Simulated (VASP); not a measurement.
# AlPH2 in VASP: notebook, part 2 of 2

VASP 6.6.1. The steps go on from the part before.

### 4 Single point, PBE+D3(BJ)

The input, INCAR:

```
PREC = Accurate ; ENCUT = 400
EDIFF = 1E-6 ; ISMEAR = 0
SIGMA = 0.02 ; LREAL = F
LASPH = T ; NELM = 120
ALGO = Normal ; ISIF = 2
LWAVE = F ; LCHARG = T
LDIPOL = T ; IDIPOL = 3
DIPOL = 0.5 0.5 0.501 ; GGA = PE
IVDW = 12 ; LELF = T
LVHAR = T ; LVACPOTAV = T
NBANDS = 13 ; GGA_COMPAT = F
NELMDL = -8
```

The input, KPOINTS:

```
regular mesh
0
Gamma
  9 9 1
```

The input, POSCAR:

```
AlPH2
1.0
    3.9064435105      0.0000000000      0.0000000000
   -1.9532217553      3.3830793186      0.0000000000
    0.0000000000      0.0000000000     32.0000000000
Al P H
1 1 2
Direct
    0.3333333333      0.6666666667      0.5121913007
    0.6666666667      0.3333333333      0.4874453354
    0.3333333333      0.6666666667      0.5617460076
    0.6666666667      0.3333333333      0.4429923563
```

Potentials or basis: VASP PAW PBE potentials, release 64 (Al, P, H).

Launch:

```bash
$ cat potpaw_PBE.64/Al/POTCAR potpaw_PBE.64/P/POTCAR potpaw_PBE.64/H/POTCAR > POTCAR
$ mpirun -np 1 vasp_std > vasp.out
```

OUTCAR:

```text
PREC = Accurate
   ENCUT = 400
   EDIFF = 1E-6
   ISMEAR = 0
   LREAL = F
   LASPH = T
   NELM = 120
   ISIF = 2
   GGA = PE
   IVDW = 12
   NELMDL = -8
 IVDW          = 12

 ion  position               nearest neighbor table
   1  0.333  0.667  0.512-   3 1.59   2 2.39   2 2.39   2 2.39
   2  0.667  0.333  0.487-   4 1.42   1 2.39   1 2.39   1 2.39
   3  0.333  0.667  0.562-   1 1.59
   4  0.667  0.333  0.443-   2 1.42

  LATTYP: Found a hexagonal cell.
 ALAT       =     3.9064435105
 C/A-ratio  =     8.1915941992

  Lattice vectors:

 A1 = (   3.9064435105,   0.0000000000,   0.0000000000)
 A2 = (  -1.9532217553,   3.3830793186,   0.0000000000)
 A3 = (   0.0000000000,   0.0000000000,  32.0000000000)

Analysis of symmetry for initial positions (statically):
=====================================================================
 Subroutine PRICEL returns:
 Original cell was already a primitive cell.

 Routine SETGRP: Setting up the symmetry group for a
 hexagonal supercell.

 Subroutine GETGRP returns: Found  6 space group operations
 (whereof  6 operations were pure point group operations)
 out of a pool of 24 trial point group operations.

The static configuration has the point symmetry C_3v.

Analysis of symmetry for dynamics (positions and initial velocities):
=====================================================================
 Subroutine PRICEL returns:
 Original cell was already a primitive cell.

 Routine SETGRP: Setting up the symmetry group for a
 hexagonal supercell.

 Subroutine GETGRP returns: Found  6 space group operations
 (whereof  6 operations were pure point group operations)
 out of a pool of 24 trial point group operations.

The dynamic configuration has the point symmetry C_3v.

 Subroutine INISYM returns: Found  6 space group operations
 (whereof  6 operations are pure point group operations),
 and found     1 'primitive' translations

[... 127 lines left out ...]

 number of electron       9.9999998 magnetization

 dipolmoment           0.000000      0.000000      0.150598 electrons x Angstroem

 Free energy of the ion-electron system (eV)
  ---------------------------------------------------
  ext. energy  EPLUGINS =         0.00000000
  ---------------------------------------------------
  free energy    TOTEN  =       -16.50814576 eV

  energy without entropy =      -16.50814576  energy(sigma->0) =      -16.50814576

 E-fermi :  -4.7677     XC(G=0):  -1.5329

 val. band max:       -4.8774994518   @ k =   0.0000   0.0000   0.0000
 cond. band min:      -1.6848093979   @ k =   0.0000   0.0000   0.0000
 fundamental gap:      3.1926900539
 Fermi energy:        -4.7677153202

 k-point     1 :       0.0000    0.0000    0.0000
  band No.  band energies     occupation
      1     -15.5563      2.00000
      2      -9.9369      2.00000
      3      -6.4249      2.00000
      4      -4.8775      2.00000
      5      -4.8775      2.00000
      6      -1.6848      0.00000
      7      -0.8304      0.00000
      8       0.1568      0.00000
      9       0.6461      0.00000
     10       0.6461      0.00000
     11       0.7074      0.00000
     12       1.2683      0.00000
     13       1.7123      0.00000
[... 162 lines left out ...]
  band No.  band energies     occupation
      1     -14.4481      2.00000
      2      -9.3281      2.00000
      3      -8.5132      2.00000
      4      -7.5477      2.00000
      5      -5.9353      2.00000
      6      -0.0557      0.00000
      7       0.0703      0.00000
      8       0.9360      0.00000
      9       2.4389      0.00000
     10       2.5344      0.00000
     11       3.5107      0.00000
     12       3.9242      0.00000
     13       3.9956      0.00000

------------------------ aborting loop because EDIFF is reached ----------------------------------------

 Edisp (eV)   -0.34889

 E8    (eV) :    -0.1404

  FORCE on cell =-STRESS in cart. coord.  units (eV):
  Direction    XX          YY          ZZ          XY          YZ          ZX
  --------------------------------------------------------------------------------------
  -------------------------------------------------------------------------------------
  Total      -0.15544    -0.15544    -0.12991     0.00000     0.00000     0.00000
  in kB      -0.58890    -0.58890    -0.49218     0.00000     0.00000     0.00000
  external pressure =       -0.56 kB  Pullay stress =        0.00 kB

 VOLUME and BASIS-vectors are now :
 -----------------------------------------------------------------------------
  energy-cutoff  :      400.00
  volume of cell :      422.91
      direct lattice vectors                 reciprocal lattice vectors
     3.906443510  0.000000000  0.000000000     0.255987319  0.147794347  0.000000000
    -1.953221755  3.383079319  0.000000000     0.000000000  0.295588695  0.000000000
     0.000000000  0.000000000 32.000000000     0.000000000  0.000000000  0.031250000

 POSITION                                       TOTAL-FORCE (eV/Angst)
 -----------------------------------------------------------------------------------
     -0.00000      2.25539     16.39012         0.000000      0.000000     -0.008755
      1.95322      1.12769     15.59825         0.000000     -0.000000     -0.019646
     -0.00000      2.25539     17.97587        -0.000000      0.000000      0.007298
      1.95322      1.12769     14.17576        -0.000000     -0.000000      0.021103
 -----------------------------------------------------------------------------------
    total drift:                               -0.000000     -0.000000     -0.000043

  FREE ENERGIE OF THE ION-ELECTRON SYSTEM (eV)
  ---------------------------------------------------
  free  energy   TOTEN  =       -16.8570338449 eV

  energy  without entropy=      -16.8570338449  energy(sigma->0) =      -16.85703384

 vacuum level on the upper side and lower side of the slab         2.091         0.030
```

Wall time 2.7 min (1 thread of AMD EPYC 7R43 (Zen 3), shared host); peak memory 0.37 GiB.

What came out:

```
Free energy                : -16.8570 eV
Largest force              : 0.021 eV/Å
Band gap on the k mesh     : 3.19 eV, direct
Dispersion energy per atom : -0.087 eV
```

Forces on the atoms (eV/Å):
```
Al   0.000  0.000 -0.009
P    0.000  0.000 -0.020
H    0.000  0.000  0.007
H    0.000  0.000  0.021
```

### 5 The runs side by side

```csv
cell,k mesh,smearing,gap on the mesh (eV),largest force (eV/Å)
"a = 3.906, b = 3.906, c = 32.000 Å, angles 90.0, 90.0, 120.0°, 4 atoms",6 × 6 × 1,gaussian 0.1 eV,3.19,0.02
"a = 3.906, b = 3.906, c = 21.100 Å, angles 90.0, 90.0, 120.0°, 4 atoms",9 × 9 × 1,gaussian 0.05 eV,3.19,0.02
"a = 3.906, b = 3.906, c = 32.000 Å, angles 90.0, 90.0, 120.0°, 4 atoms",9 × 9 × 1,gaussian 0.02 eV,3.19,0.02
```

Alike in all rows: task single point; level PBE+D3(BJ); potentials or basis VASP PAW PBE potentials, release 64 (Al, P, H); no spin polarisation; cutoff (eV) 400.

Total energies depend on the potentials used, so only differences within one code and one set of settings carry meaning.
